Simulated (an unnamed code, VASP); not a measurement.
# Ga2SeS3 in VASP and in the unnamed code

File INCAR:

```
  PREC = Accurate
  ENCUT = 600
  EDIFF = 1E-7
  ISMEAR = 0
  SIGMA = 0.1
  LREAL = F
  LASPH = T
  NELM = 60
  ALGO = Normal
  ISIF = 3
  LWAVE = F
  LCHARG = F
  GGA = PE
  IBRION = 2
  NSW = 90
  EDIFFG = -0.04
```

KPOINTS

```
Automatic mesh
0
Gamma
  6 6 2
```

The input POSCAR:

```
Ga2SeS3
1.0
    4.8229048700      0.0000000000      0.0000000000
   -2.4114524300      4.1767581300      0.0000000000
    0.0000000000      0.0000000000      7.9481183100
Ga Se S
2 1 3
Direct
    0.3333333300      0.6666666700      0.0000000000
    0.6666666700      0.3333333300      0.0000000000
    0.0000000000      0.0000000000      0.5000000000
    0.0000000000      0.0000000000      0.2190338900
    0.0000000000      0.0000000000      0.7809661100
    0.0000000000      0.0000000000      0.0000000000
```

Input for the unnamed code:

```yaml
crystal:
  lattice:
    - [4.82290487, 0.0, 0.0]
    - [-2.41145243, 4.17675813, 0.0]
    - [0.0, 0.0, 7.94811831]
  atoms:
    - { symbol: Ga, position: [0.33333333, 0.66666667, 0.0] }
    - { symbol: Ga, position: [0.66666667, 0.33333333, 0.0] }
    - { symbol: Se, position: [0.0, 0.0, 0.5] }
    - { symbol: S, position: [0.0, 0.0, 0.21903389] }
    - { symbol: S, position: [0.0, 0.0, 0.78096611] }
    - { symbol: S, position: [0.0, 0.0, 0.0] }
basis:
  ecutwfc: 420
kpoints:
  mp_grid: { grid: [6, 6, 2] }
hamiltonian:
  xc: pbe
scf:
  occupations: { method: gaussian, width: 0.1 }
  lower_state_search: "off"
output:
  forces: true
  stress: true
  eigenvalues: true
relax:
  adjacent_minimum: "off"
  f_tol: 0.04
  max_steps: 70
  cell: { stress_tol: 0.4 }
```

Alike in both runs: task relaxation of cell and atoms; functional PBE; k mesh 6 × 6 × 2; occupations gaussian, width 0.1 eV; no spin polarisation.

|  | VASP | unnamed code |
| --- | --- | --- |
| version | VASP 6.6.1 | unnamed code |
| potentials or method | VASP PAW PBE potentials, release 64 (Ga_d, Se, S), cutoff 600 eV | scalar-relativistic, plane waves, PAW |
| valence electrons in the cell | 50 | 60 |

```csv
,VASP,unnamed code,unnamed code less VASP
"gap on the k mesh at the Fermi level, each at its own relaxed structure (eV)",none,none,-
relaxed volume (Å³/atom),34.46,33.28,-1.182
relaxed cell length with the largest relative difference (Å),9.741,9.003,-0.7384
```

A gap of «none» marks a metal or a gap that the smearing closes. One of these differences is far larger than is usual between the two programs; its cause wasn't traced. VASP's potentials hold 50 valence electrons a cell and the unnamed code's 60, so a difference there can come from the potentials and not from the codes.

The k mesh is coarse, so the values compare programs but aren't converged. Noted on VASP's run: the volume moved by over 15 %.

Run times:

|  | VASP | unnamed code |
| --- | --- | --- |
| wall time | not given | 37 s |
| run on | 1 core | 1 thread |
| processor | Intel Xeon Platinum 8488C (Sapphire Rapids) | Arm Neoverse V2 |
| launch command | `mpirun -np 1 vasp_std > vasp.out` | `dft run input.yaml --threads 1 --pin off --max-ram 2560MiB --backend cpu --events-out ev --progress --plain --runs-dir out` |

Each run was timed once on a host shared with other jobs, which can slow it. The unnamed code's time covers its whole relaxation, of 7 steps. The unnamed code was a development build.
